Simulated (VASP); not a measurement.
# SiH3NF4 in VASP: notebook, part 2 of 2

VASP 6.6.1. The steps go on from the part before.

**4. Single point, PBE+D3(BJ)**

This run uses another cell than the first one, of 12.40 Å³/atom.

Input file INCAR:

```
PREC = Accurate ; ENCUT = 520
EDIFF = 1E-6 ; ISMEAR = -1
SIGMA = 0.02 ; LREAL = False
LASPH = True ; NELM = 120
ALGO = Normal ; ISIF = 2
LWAVE = False ; LCHARG = False
GGA = PE ; IVDW = 12
NBANDS = 79 ; GGA_COMPAT = False
```

Input file KPOINTS:

```
Automatic mesh
0
Gamma
  1 1 1
```

Input file POSCAR:

```
SiH3NF4
1.0
    7.2641350000     -0.6425730000     -0.5025730000
   -0.6425730000      7.5330530000     -0.2297900000
   -0.5025730000     -0.2297900000      6.2091010000
N H Si F
3 9 3 12
Direct
    0.8357169535      0.1909333268      0.6784530233
    0.4719607998      0.1087297886      0.3424778842
    0.4085078823      0.7614410559     -0.1415218448
    0.6953194991      0.1846067490      0.6874054056
    0.8868560307      0.3058156567      0.6238557362
    0.8323591219      0.0794247745      0.5794836064
    0.5276340796      0.2256532868      0.2785793807
    0.4669839979      0.0062622935      0.2210839478
    0.3366595082      0.1120463912      0.3604294920
    0.5475734744      0.8007695008     -0.0714427954
    0.3482235756      0.8735976315     -0.1675521518
    0.3524016764      0.6817136172     -0.0311545037
    0.9486836733      0.7359301564      0.2994140682
    0.3977152787      0.6130225381      0.5560301580
   -0.0134036699      0.1951045378     -0.0285231712
    0.9640846628      0.5503063439      0.3755258315
    1.0810158340      0.7878329989      0.1277520716
    0.7425393940      0.6967286703      0.1486497855
    0.9069199534      0.8617753141      0.4875618598
    0.6225784873      0.6438509142      0.6175679281
    0.2537033420      0.7477403664      0.5063096427
    0.3861125957      0.5508502102      0.2966982878
    0.2947812051      0.4311181327      0.6180308084
    0.0166788099      0.4256493151     -0.0603964607
   -0.1919581319      0.0645786635      0.0383898662
    0.1357854860      0.0988684355     -0.1517512605
    0.0955890068      0.2216854496      0.2217038430
```

Potentials or basis: VASP PAW PBE potentials, release 64 (N, H, Si, F).

Command:

```
> cat potpaw_PBE.64/N/POTCAR potpaw_PBE.64/H/POTCAR potpaw_PBE.64/Si/POTCAR potpaw_PBE.64/F/POTCAR > POTCAR
> mpirun -np 1 vasp_gam > vasp.out
```

OUTCAR:

```text
PREC = Accurate
   ENCUT = 520
   EDIFF = 1E-6
   ISMEAR = -1
   LREAL = False
   LASPH = True
   NELM = 120
   ISIF = 2
   GGA = PE
   IVDW = 12
 IVDW          = 12

 ion  position               nearest neighbor table
   1  0.836  0.191  0.678-   5 0.99   6 1.01   4 1.03  15 1.99
   2  0.472  0.109  0.342-   9 1.02   7 1.04   8 1.04
   3  0.409  0.761  0.858-  12 1.03  11 1.03  10 1.03  14 2.12
   4  0.695  0.185  0.687-   1 1.03
   5  0.887  0.306  0.624-   1 0.99
   6  0.832  0.079  0.579-   1 1.01
   7  0.528  0.226  0.279-   2 1.04
   8  0.467  0.006  0.221-   2 1.04
   9  0.337  0.112  0.360-   2 1.02
  10  0.548  0.801  0.929-   3 1.03
  11  0.348  0.874  0.832-   3 1.03
  12  0.352  0.682  0.969-   3 1.03
  13  0.949  0.736  0.299-  16 1.53  19 1.56  17 1.57  18 1.63  21 2.39
  14  0.398  0.613  0.556-  23 1.55  21 1.60  20 1.61  22 1.64   3 2.12
  15  0.987  0.195  0.971-  25 1.62  27 1.63  26 1.66  24 1.75   1 1.99
  16  0.964  0.550  0.376-  13 1.53
  17  0.081  0.788  0.128-  13 1.57
  18  0.743  0.697  0.149-  13 1.63
  19  0.907  0.862  0.488-  13 1.56
  20  0.623  0.644  0.618-  14 1.61
  21  0.254  0.748  0.506-  14 1.60  13 2.39
  22  0.386  0.551  0.297-  14 1.64
  23  0.295  0.431  0.618-  14 1.55
  24  0.017  0.426  0.940-  15 1.75
  25  0.808  0.065  0.038-  15 1.62
  26  0.136  0.099  0.848-  15 1.66
  27  0.096  0.222  0.222-  15 1.63

  LATTYP: Found a triclinic cell.
 ALAT       =     7.3097973282
 B/A-ratio  =     1.5563752822
 C/A-ratio  =     0.8527793292
 COS(alpha) =     0.0534238536
 COS(beta)  =     0.1453612279
 COS(gamma) =     0.7554642013

  Lattice vectors:

 A1 = (   7.2641350000,  -0.6425730000,  -0.5025730000)
 A2 = (   7.9067080000,  -8.1756260000,  -0.2727830000)
 A3 = (   0.5025730000,   0.2297900000,  -6.2091010000)

Analysis of symmetry for initial positions (statically):
=====================================================================
 Subroutine PRICEL returns:
 Original cell was already a primitive cell.

 Routine SETGRP: Setting up the symmetry group for a
 triclinic supercell.

 Subroutine GETGRP returns: Found  1 space group operations
 (whereof  1 operations were pure point group operations)
 out of a pool of  2 trial point group operations.

The static configuration has the point symmetry C_1 .

Analysis of symmetry for dynamics (positions and initial velocities):
=====================================================================
 Subroutine PRICEL returns:
 Original cell was already a primitive cell.

 Routine SETGRP: Setting up the symmetry group for a
 triclinic supercell.

 Subroutine GETGRP returns: Found  1 space group operations
 (whereof  1 operations were pure point group operations)
 out of a pool of  2 trial point group operations.

The dynamic configuration has the point symmetry C_1 .

 Subroutine INISYM returns: Found  1 space group operations
 (whereof  1 operations are pure point group operations),
 and found     1 'primitive' translations

----------------------------------------------------------------------------------------

                                     Primitive cell

[... 89 lines left out ...]

 Subroutine IBZKPT returns following result:
 ===========================================

 Found      1 irreducible k-points:

 Following reciprocal coordinates:
            Coordinates               Weight
  0.000000  0.000000  0.000000      1.000000
   k-points           NKPTS =      1   k-points in BZ     NKDIM =      1   number of bands    NBANDS=     79
   number of dos      NEDOS =    301   number of ions     NIONS =     27
   total plane-waves  NPLWV = 145152
   dimension x,y,z NGX =    54 NGY =   56 NGZ =   48
   dimension x,y,z NGXF=   108 NGYF=  112 NGZF=   96
   ions per type =               3   9   3  12
   NGX,Y,Z   is equivalent  to a cutoff of  12.28, 12.31, 12.80 a.u.
   NGXF,Y,Z  is equivalent  to a cutoff of  24.56, 24.62, 25.60 a.u.
 SYSTEM =  unknown system
   PREC   = accura    normal or accurate (medium, high low for compatibility)
   ISTART =      0    job   : 0-new  1-cont  2-samecut
   ICHARG =      2    charge: 1-file 2-atom 10-const
   ISPIN  =      1    spin polarized calculation?
   LNONCOLLINEAR =      F non collinear calculations
   LSORBIT =      F    spin-orbit coupling
   LASPH  =      T    aspherical Exc in radial PAW
   ENCUT  =  520.0 eV  38.22 Ry    6.18 a.u.  13.59 14.06 11.59*2*pi/ulx,y,z
   NELM   =    120;   NELMIN=  2; NELMDL= -5     # of ELM steps
   EDIFF  = 0.1E-05   stopping-criterion for ELM
   LREAL  =      F    real-space projection
   EDIFFG = 0.1E-04   stopping-criterion for IOM
   NSW    =      0    number of steps for IOM
   IBRION =     -1    ionic relax: 0-MD 1-quasi-New 2-CG
   NFREE  =      0    steps in history (QN), initial steepest desc. (CG)
   ISIF   =      2    stress and relaxation
   ISYM   =      2    0-nonsym 1-usesym 2-fastsym
   POTIM  = 0.5000    time-step for ionic-motion
   TEBEG  =    0.0;   TEEND  =   0.0 temperature during run
   PSTRESS=    0.0 pullay stress
   NELECT =     120.0000    total number of electrons
   NUPDOWN=      -1.0000    fix difference up-down
   EMIN   =  10.00;   EMAX   =-10.00  energy-range for DOS
   EFERMI =   0.00;   METHOD = LEGACY
   ISMEAR =    -1;   SIGMA  =   0.02  broadening in eV -4-tet -1-fermi 0-gaus
   EFERMI_NEDOS =   21; number of points for ismear=-14 and -15
   IALGO  =     38    algorithm
   IMIX   =      4    mixing-type and parameters
     AMIX     =   0.40;   BMIX     =  1.00
     AMIX_MAG =   1.60;   BMIX_MAG =  1.00
  volume/ion in A,a.u.               =      12.40        83.67
  Fermi-wavevector in a.u.,A,eV,Ry     =   1.162928  2.197615 18.400542  1.352402
  Thomas-Fermi vector in A             =   2.299484
   LORBIT       =      0    0 simple, 1 ext, 2 COOP (PROOUT), +10 PAW based schemes
   GGA     = PE    functional components
   LHFCALC =     F    Hartree Fock is set to
   AEXX    =    0.0000 exact exchange contribution
   IVDW    =    12    specifies the selected vdW correction
   LEPSILON=     F    determine dielectric tensor
   LRPA    =     F    only Hartree local field effects (RPA)
 non-spin polarized calculation
  energy-cutoff  :      520.00
  volume of cell :      334.77
 maximum number of plane-waves:      4516
 NGX is ok and might be reduce to    54
   NGX = 27   NGY = 29   NGZ = 23

 number of electron     119.9999979 magnetization

 Free energy of the ion-electron system (eV)
  ---------------------------------------------------
  ext. energy  EPLUGINS =         0.00000000
  ---------------------------------------------------
  free energy    TOTEN  =      -143.41668832 eV

  energy without entropy =     -143.41668832  energy(sigma->0) =     -143.41668832

 E-fermi :  -0.7027     XC(G=0):  -7.5763

 val. band max:       -1.2190114020   @ k =   0.0000   0.0000   0.0000
 cond. band min:       2.8292867750   @ k =   0.0000   0.0000   0.0000
 fundamental gap:      4.0482981770
 Fermi energy:        -0.7026534934

 k-point     1 :       0.0000    0.0000    0.0000
  band No.  band energies     occupation
      1     -26.5249      2.00000
      2     -25.8722      2.00000
      3     -25.7115      2.00000
      4     -25.5302      2.00000
      5     -25.2474      2.00000
      6     -25.0812      2.00000
[... 64 lines left out ...]
     71       7.5581      0.00000
     72       7.8956      0.00000
 [bands above 72 left out]

------------------------ aborting loop because EDIFF is reached ----------------------------------------

 Edisp (eV)   -1.45414

 E8    (eV) :    -0.3869

  FORCE on cell =-STRESS in cart. coord.  units (eV):
  Direction    XX          YY          ZZ          XY          YZ          ZX
  --------------------------------------------------------------------------------------
  -------------------------------------------------------------------------------------
  Total       3.50358     3.79293     2.04868     1.12614    -2.58773     1.51953
  in kB      16.76780    18.15256     9.80478     5.38957   -12.38459     7.27233
  external pressure =       14.91 kB  Pullay stress =        0.00 kB

 VOLUME and BASIS-vectors are now :
 -----------------------------------------------------------------------------
  energy-cutoff  :      520.00
  volume of cell :      334.77
      direct lattice vectors                 reciprocal lattice vectors
     7.264135000 -0.642573000 -0.502573000     0.139560335  0.012262989  0.011750037
    -0.642573000  7.533053000 -0.229790000     0.012262989  0.133975867  0.005950839
    -0.502573000 -0.229790000  6.209101000     0.011750037  0.005950839  0.162225207

 POSITION                                       TOTAL-FORCE (eV/Angst)
 -----------------------------------------------------------------------------------
      5.60710      0.74540      3.74870        -1.113157     -1.266712      1.982773
      3.18640      0.43710      1.86430         0.863144     -0.490361     -0.645986
      2.04673      5.27621      4.95010         1.248895     -0.595043      0.071424
      4.58680      0.78590      3.87630         0.087833      0.386613     -0.193439
      5.93220      1.59050      3.35760         0.451578      1.161206     -1.114989
      5.70410     -0.06970      3.16150         0.505422     -0.165737     -0.556581
[... 19 lines left out ...]
      0.49653      0.46261      5.17590        -0.525302      0.291322      0.895035
      0.44050      1.55760      1.27760         0.136629      0.003749     -0.107524
 -----------------------------------------------------------------------------------
    total drift:                                0.001049      0.000355     -0.001537

  FREE ENERGIE OF THE ION-ELECTRON SYSTEM (eV)
  ---------------------------------------------------
  free  energy   TOTEN  =      -144.8708286708 eV

  energy  without entropy=     -144.8708286708  energy(sigma->0) =     -144.87082867
```

Wall time 70 s (1 thread of Intel Xeon 8259CL, shared host); peak memory 0.37 GiB.

What came out:

| Property | Result |
| --- | --- |
| Free energy | -144.8708 eV |
| Pressure | 1.5 GPa |
| Largest force | 2.906 eV/Å |
| Dispersion energy per atom | -0.054 eV |

Forces in eV/Å, atoms in the order of the input:
```
N   -1.113 -1.267  1.983
N    0.863 -0.490 -0.646
N    1.249 -0.595  0.071
H    0.088  0.387 -0.193
H    0.452  1.161 -1.115
H    0.505 -0.166 -0.557
H   -0.535 -0.399  0.282
H   -0.102  0.596  0.686
H   -0.092  0.311 -0.161
H   -0.243  0.080 -0.128
H   -0.048 -0.531  0.382
H   -0.440  0.258 -0.023
Si  -2.055  0.002 -1.950
Si   0.713  0.632  0.035
Si   1.000  1.965 -1.893
F    0.058 -2.535  1.017
F    0.550  0.855 -0.041
F    0.356  0.174 -0.013
F    0.737  0.966  0.576
F    0.276  0.006 -0.032
F   -1.053  1.774 -0.977
F    0.432  0.260 -0.142
F   -0.603 -1.524  1.245
F   -0.061 -1.908  0.832
F   -0.545 -0.306 -0.027
F   -0.525  0.291  0.895
F    0.137  0.004 -0.108
```

Stress tensor (GPa, compression positive):
```
 1.68  0.54  0.73
 0.54  1.82 -1.24
 0.73 -1.24  0.98
```

Levels at points of the mesh, in eV from the Fermi level:
| k point | band 57 | band 58 | band 59 | band 60 | band 61 | band 62 | band 63 | band 64 |
| --- | --- | --- | --- | --- | --- | --- | --- | --- |
| (0.00, 0.00, 0.00) | -3.04 | -2.67 | -2.52 | -0.52 | 3.53 | 5.62 | 6.01 | 6.66 |

Caveat: the k points lie up to 1.02 Å⁻¹ apart; the atoms stand as in a frame of molecular dynamics.

**5. The runs side by side**

```tsv
cell	pressure (GPa)	largest force (eV/Å)
a = 6.202, b = 6.122, c = 5.956 Å, angles 90.6, 88.8, 90.0°, 27 atoms, atomic positions A	15.3	2.72
a = 6.963, b = 6.937, c = 5.302 Å, angles 93.9, 96.3, 105.6°, 27 atoms, atomic positions B	6.8	2.08
a = 7.310, b = 7.564, c = 6.234 Å, angles 93.4, 98.4, 99.8°, 27 atoms, atomic positions C	1.5	2.91
```

Alike in all rows: task single point; level PBE+D3(BJ); potentials or basis VASP PAW PBE potentials, release 64 (N, H, Si, F); no spin polarisation; k mesh 1 × 1 × 1; cutoff (eV) 520; smearing fermi-dirac 0.02 eV.

Caveats: all runs use coarse meshes; the atoms stand as in a frame of molecular dynamics.

Absolute energies hang on the potentials; compare differences alone.
